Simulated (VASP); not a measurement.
# KNd2Sb3 (P6mm) in VASP: single point with PBE

Aim: the single point of KNd2Sb3 with PBE.

Everything below comes from runs of VASP 6.6.1. Logs are shortened: lines on timing, memory, paths and dates and some standing lists are left out, and cuts for length are marked.

### 1 The cell of the first run

It takes space group P6mm (No. 183, hexagonal). The conventional cell has a = 7.501 Å, b = 7.501 Å, c = 4.529 Å, α = 90.00°, β = 90.00°, γ = 120.00°. Within 5.5 Å of K (site symmetry 6mm) lie 12 Sb at 4.17 to 4.62 Å and 6 Nd at 4.35 Å and 2 K at 4.53 Å. Nd (site symmetry 3m) has 6 Sb at 3.13 Å within 4.1 Å. Within 4.1 Å of Sb (site symmetry 2mm) lie 4 Nd at 3.13 Å and 4 Sb at 3.75 Å.

### 2 Single point, PBE

File INCAR:

```
PREC = Accurate
ENCUT = 520
EDIFF = 1E-6
ISMEAR = 0
SIGMA = 0.2
LREAL = F
LASPH = T
NELM = 100
ALGO = Normal
ISIF = 2
LWAVE = F
LCHARG = F
GGA = PE
NBANDS = 35
```

File KPOINTS:

```
Automatic mesh
0
Gamma
  3 3 4
```

File POSCAR:

```
KNd2Sb3
1.0
    7.5013903943      0.0000000000      0.0000000000
   -3.7506951971      6.4963946451      0.0000000000
    0.0000000000      0.0000000000      4.5290593756
K Nd Sb
1 2 3
Direct
    0.0000000000      0.0000000000      0.8684981409
    0.6666666667      0.3333333333      0.9650685713
    0.3333333333      0.6666666667      0.9650685713
    0.5000000000      0.5000000000      0.4650005555
    0.5000000000      0.0000000000      0.4650005555
    0.0000000000      0.5000000000      0.4650005555
```

Potentials or basis: VASP PAW PBE potentials, release 64 (K_sv, Nd, Sb).

Run with:

```
$ cat potpaw_PBE.64/K_sv/POTCAR potpaw_PBE.64/Nd/POTCAR potpaw_PBE.64/Sb/POTCAR > POTCAR
$ mpirun -np 1 vasp_std > vasp.out
```

OUTCAR:

```text
PREC = Accurate
   ENCUT = 520
   EDIFF = 1E-6
   ISMEAR = 0
   LREAL = F
   LASPH = T
   NELM = 100
   ISIF = 2
   GGA = PE

 ion  position               nearest neighbor table
   1  0.000  0.000  0.868-
   2  0.667  0.333  0.965-   5 3.13   6 3.13   4 3.13   5 3.13   6 3.13   4 3.13
   3  0.333  0.667  0.965-   5 3.13   6 3.13   4 3.13   5 3.13   6 3.13   4 3.13
   4  0.500  0.500  0.465-   2 3.13   3 3.13   2 3.13   3 3.13   5 3.75   5 3.75   6 3.75   6 3.75

   5  0.500  0.000  0.465-   2 3.13   3 3.13   2 3.13   3 3.13   4 3.75   4 3.75   6 3.75   6 3.75

   6  0.000  0.500  0.465-   2 3.13   3 3.13   2 3.13   3 3.13   5 3.75   5 3.75   4 3.75   4 3.75

  LATTYP: Found a hexagonal cell.
 ALAT       =     7.5013903943
 C/A-ratio  =     0.6037626543

  Lattice vectors:

 A1 = (   7.5013903943,   0.0000000000,   0.0000000000)
 A2 = (  -3.7506951971,   6.4963946451,   0.0000000000)
 A3 = (   0.0000000000,   0.0000000000,   4.5290593756)

Analysis of symmetry for initial positions (statically):
=====================================================================
 Subroutine PRICEL returns:
 Original cell was already a primitive cell.

 Routine SETGRP: Setting up the symmetry group for a
 hexagonal supercell.

 Subroutine GETGRP returns: Found 12 space group operations
 (whereof 12 operations were pure point group operations)
 out of a pool of 24 trial point group operations.

The static configuration has the point symmetry C_6v.

Analysis of symmetry for dynamics (positions and initial velocities):
=====================================================================
 Subroutine PRICEL returns:
 Original cell was already a primitive cell.

 Routine SETGRP: Setting up the symmetry group for a
 hexagonal supercell.

 Subroutine GETGRP returns: Found 12 space group operations
 (whereof 12 operations were pure point group operations)
 out of a pool of 24 trial point group operations.

The dynamic configuration has the point symmetry C_6v.

 Subroutine INISYM returns: Found 12 space group operations
 (whereof 12 operations are pure point group operations),
 and found     1 'primitive' translations

----------------------------------------------------------------------------------------

                                     Primitive cell

  volume of cell :     220.7101

  direct lattice vectors                    reciprocal lattice vectors
     7.501390394  0.000000000  0.000000000     0.133308620  0.076965768  0.000000000
    -3.750695197  6.496394645  0.000000000     0.000000000  0.153931535  0.000000000
     0.000000000  0.000000000  4.529059376     0.000000000  0.000000000  0.220796399

  length of vectors
     7.501390394  7.501390394  4.529059376     0.153931535  0.153931535  0.220796399

  position of ions in fractional coordinates (direct lattice)
     0.000000000  0.000000000  0.868498141
     0.666666667  0.333333333  0.965068571
     0.333333333  0.666666667  0.965068571
     0.500000000  0.500000000  0.465000555
     0.500000000  0.000000000  0.465000555
     1.000000000  0.500000000  0.465000555

  ion indices of the primitive-cell ions
   primitive index   ion index
                 1           1
                 2           2
                 3           3
                 4           4
                 5           5
                 6           6

----------------------------------------------------------------------------------------

 KPOINTS: Automatic mesh

Automatic generation of k-mesh.
 Grid dimensions read from file:
 generate k-points for:    3    3    4

 Generating k-lattice:

  Cartesian coordinates                     Fractional coordinates (reciprocal lattice)
     0.044436207  0.025655256  0.000000000     0.333333333 -0.000000000  0.000000000
     0.000000000  0.051310512  0.000000000     0.000000000  0.333333333  0.000000000
     0.000000000  0.000000000  0.055199100     0.000000000  0.000000000  0.250000000

  Length of vectors
     0.051310512  0.051310512  0.055199100

  Shift w.r.t. Gamma in fractional coordinates (k-lattice)
     0.000000000  0.000000000  0.000000000

 Subroutine IBZKPT returns following result:
 ===========================================

 Found      9 irreducible k-points:

 Following reciprocal coordinates:
            Coordinates               Weight
  0.000000  0.000000  0.000000      1.000000
  0.333333  0.000000  0.000000      6.000000
  0.333333  0.333333  0.000000      2.000000
  0.000000  0.000000  0.250000      2.000000
  0.333333  0.000000  0.250000     12.000000
  0.333333  0.333333  0.250000      4.000000
  0.000000  0.000000  0.500000      1.000000
  0.333333  0.000000  0.500000      6.000000
  0.333333  0.333333  0.500000      2.000000
   k-points           NKPTS =      9   k-points in BZ     NKDIM =      9   number of bands    NBANDS=     35
   number of dos      NEDOS =    301   number of ions     NIONS =      6
   total plane-waves  NPLWV = 112896
   dimension x,y,z NGX =    56 NGY =   56 NGZ =   36
   dimension x,y,z NGXF=   112 NGYF=  112 NGZF=   72
   ions per type =               1   2   3
   NGX,Y,Z   is equivalent  to a cutoff of  12.41, 12.41, 13.21 a.u.
   NGXF,Y,Z  is equivalent  to a cutoff of  24.82, 24.82, 26.43 a.u.
 SYSTEM =  unknown system
   PREC   = accura    normal or accurate (medium, high low for compatibility)
   ISTART =      0    job   : 0-new  1-cont  2-samecut
   ICHARG =      2    charge: 1-file 2-atom 10-const
   ISPIN  =      1    spin polarized calculation?
   LNONCOLLINEAR =      F non collinear calculations
   LSORBIT =      F    spin-orbit coupling
   LASPH  =      T    aspherical Exc in radial PAW
   ENCUT  =  520.0 eV  38.22 Ry    6.18 a.u.  13.95 13.95  8.42*2*pi/ulx,y,z
   NELM   =    100;   NELMIN=  2; NELMDL= -5     # of ELM steps
   EDIFF  = 0.1E-05   stopping-criterion for ELM
   LREAL  =      F    real-space projection
   EDIFFG = 0.1E-04   stopping-criterion for IOM
   NSW    =      0    number of steps for IOM
   IBRION =     -1    ionic relax: 0-MD 1-quasi-New 2-CG
   NFREE  =      0    steps in history (QN), initial steepest desc. (CG)
   ISIF   =      2    stress and relaxation
   ISYM   =      2    0-nonsym 1-usesym 2-fastsym
   POTIM  = 0.5000    time-step for ionic-motion
   TEBEG  =    0.0;   TEEND  =   0.0 temperature during run
   PSTRESS=    0.0 pullay stress
   NELECT =      52.0000    total number of electrons
   NUPDOWN=      -1.0000    fix difference up-down
   EMIN   =  10.00;   EMAX   =-10.00  energy-range for DOS
   EFERMI =   0.00;   METHOD = LEGACY
   ISMEAR =     0;   SIGMA  =   0.20  broadening in eV -4-tet -1-fermi 0-gaus
   EFERMI_NEDOS =   21; number of points for ismear=-14 and -15
   IALGO  =     38    algorithm
   IMIX   =      4    mixing-type and parameters
     AMIX     =   0.40;   BMIX     =  1.00
     AMIX_MAG =   1.60;   BMIX_MAG =  1.00
  volume/ion in A,a.u.               =      36.79       248.24
  Fermi-wavevector in a.u.,A,eV,Ry     =   1.011118  1.910736 13.910050  1.022360
  Thomas-Fermi vector in A             =   2.144148
   LORBIT       =      0    0 simple, 1 ext, 2 COOP (PROOUT), +10 PAW based schemes
   GGA     = PE    functional components
   LHFCALC =     F    Hartree Fock is set to
   AEXX    =    0.0000 exact exchange contribution
   IVDW    =     0    specifies the selected vdW correction
   LEPSILON=     F    determine dielectric tensor
   LRPA    =     F    only Hartree local field effects (RPA)
 non-spin polarized calculation
 Gauss-broadening in eV      SIGMA  =   0.20
  energy-cutoff  :      520.00
  volume of cell :      220.71
 maximum number of plane-waves:      5970
 NGX is ok and might be reduce to    56
   NGX = 27   NGY = 27   NGZ = 17

 number of electron      52.0000002 magnetization

 Free energy of the ion-electron system (eV)
  ---------------------------------------------------
  ext. energy  EPLUGINS =         0.00000000
  ---------------------------------------------------
  free energy    TOTEN  =       -27.58192745 eV

  energy without entropy =      -26.72238142  energy(sigma->0) =      -27.15215444

 E-fermi :   3.9991     XC(G=0):  -8.6105

 val. band max:        3.9432862270   @ k =   0.0000   0.0000   0.2500
 cond. band min:       4.0069987738   @ k =   0.3333   0.0000   0.5000
 fundamental gap:      0.0637125468
 Fermi energy:         3.9990968133

 k-point     1 :       0.0000    0.0000    0.0000
  band No.  band energies     occupation
      1     -32.9912      2.00000
      2     -32.9825      2.00000
      3     -27.5723      2.00000
      4     -14.4092      2.00000
      5     -14.4092      2.00000
      6     -14.2936      2.00000
[... 27 lines left out ...]
     34       4.2634      0.06162
     35       4.2634      0.06159

 k-point     2 :       0.3333    0.0000    0.0000
  band No.  band energies     occupation
      1     -32.9894      2.00000
      2     -32.9843      2.00000
      3     -27.5723      2.00000
      4     -14.4154      2.00000
      5     -14.3869      2.00000
      6     -14.3058      2.00000
[... 27 lines left out ...]
     34       4.2352      0.09505
     35       4.2953      0.03621

 k-point     3 :       0.3333    0.3333    0.0000
  band No.  band energies     occupation
      1     -32.9868      2.00000
      2     -32.9868      2.00000
      3     -27.5723      2.00000
      4     -14.4207      2.00000
      5     -14.3470      2.00000
      6     -14.3470      2.00000
[... 27 lines left out ...]
     34       4.1801      0.20053
     35       4.2044      0.14651
[... 153 lines left out ...]
 k-point     8 :       0.3333    0.0000    0.5000
  band No.  band energies     occupation
      1     -32.9854      2.00000
      2     -32.9797      2.00000
      3     -27.5703      2.00000
      4     -14.4529      2.00000
      5     -14.4033      2.00000
      6     -14.3795      2.00000
[... 27 lines left out ...]
     34       4.1834      0.19248
     35       4.2038      0.14785

 k-point     9 :       0.3333    0.3333    0.5000
  band No.  band energies     occupation
      1     -32.9825      2.00000
      2     -32.9825      2.00000
      3     -27.5703      2.00000
      4     -14.4282      2.00000
      5     -14.4282      2.00000
      6     -14.3836      2.00000
[... 27 lines left out ...]
     34       4.1729      0.21914
     35       4.1729      0.21909

------------------------ aborting loop because EDIFF is reached ----------------------------------------

  FORCE on cell =-STRESS in cart. coord.  units (eV):
  Direction    XX          YY          ZZ          XY          YZ          ZX
  --------------------------------------------------------------------------------------
  -------------------------------------------------------------------------------------
  Total        0.0844393      0.0844393     -2.2624062      0.0000000     -0.0000000      0.0000000
  in kB        0.6129615      0.6129615    -16.4232457      0.0000000     -0.0000000      0.0000000
  external PRESSURE =      -5.0657743 kB  Pullay stress =       0.0000000 kB

 VOLUME and BASIS-vectors are now :
 -----------------------------------------------------------------------------
  energy-cutoff  :      520.00
  volume of cell :      220.71
      direct lattice vectors                 reciprocal lattice vectors
     7.501390394  0.000000000  0.000000000     0.133308620  0.076965768  0.000000000
    -3.750695197  6.496394645  0.000000000     0.000000000  0.153931535  0.000000000
     0.000000000  0.000000000  4.529059376     0.000000000  0.000000000  0.220796399

 POSITION                                       TOTAL-FORCE (eV/Angst)
 -----------------------------------------------------------------------------------
      0.00000      0.00000      3.93348         0.000000     -0.000000     -0.057032
      3.75070      2.16546      4.37085         0.000000     -0.000000      0.013225
     -0.00000      4.33093      4.37085        -0.000000      0.000000      0.013225
      1.87535      3.24820      2.10602         0.000000     -0.000000      0.010194
      3.75070      0.00000      2.10602         0.000000     -0.000000      0.010194
     -1.87535      3.24820      2.10602         0.000000     -0.000000      0.010194
 -----------------------------------------------------------------------------------
    total drift:                               -0.000000     -0.000000     -0.000289

  FREE ENERGIE OF THE ION-ELECTRON SYSTEM (eV)
  ---------------------------------------------------
  free  energy   TOTEN  =       -27.5819274505 eV

  energy  without entropy=      -26.7223814246  energy(sigma->0) =      -27.15215444
```

It took 8.5 min on 1 thread of Intel Xeon Platinum 8259CL at 2.50GHz (Skylake/Cascade Lake), shared host; peak memory 0.37 GiB.

Results:

| Property | Result |
| --- | --- |
| Free energy | -27.5819 eV |
| Pressure | -0.5 GPa |
| Largest force | 0.057 eV/Å |
| Band gap on the k mesh | zero (band 26 reaches 4.08 eV, above the bottom of band 27 at 4.04 eV) |

Forces in eV/Å, atoms in the order of the input:
```
K    0.000  0.000 -0.057
Nd   0.000  0.000  0.013
Nd   0.000  0.000  0.013
Sb   0.000  0.000  0.010
Sb   0.000  0.000  0.010
Sb   0.000  0.000  0.010
```

Stress tensor (GPa, compression positive):
```
 0.06  0.00  0.00
 0.00  0.06  0.00
 0.00  0.00 -1.64
```

Levels at points of the mesh, in eV from the Fermi level:
```
           k point  band 21  band 22  band 23  band 24  band 25  band 26  band 27  band 28
(0.00, 0.00, 0.00)    -0.58    -0.46    -0.22    -0.22    -0.13     0.05     0.05     0.06
(0.00, 0.00, 0.50)    -1.71    -0.15    -0.15     0.02     0.08     0.08     0.10     0.11
```

Caveat: spin-orbit coupling is left out, which moves the levels of the heavy elements; without U or exact exchange the f levels are misplaced, which can close gaps and shift moments and volumes. Spin polarisation is off, so any magnetic state and its effect on volume and gap are missing.
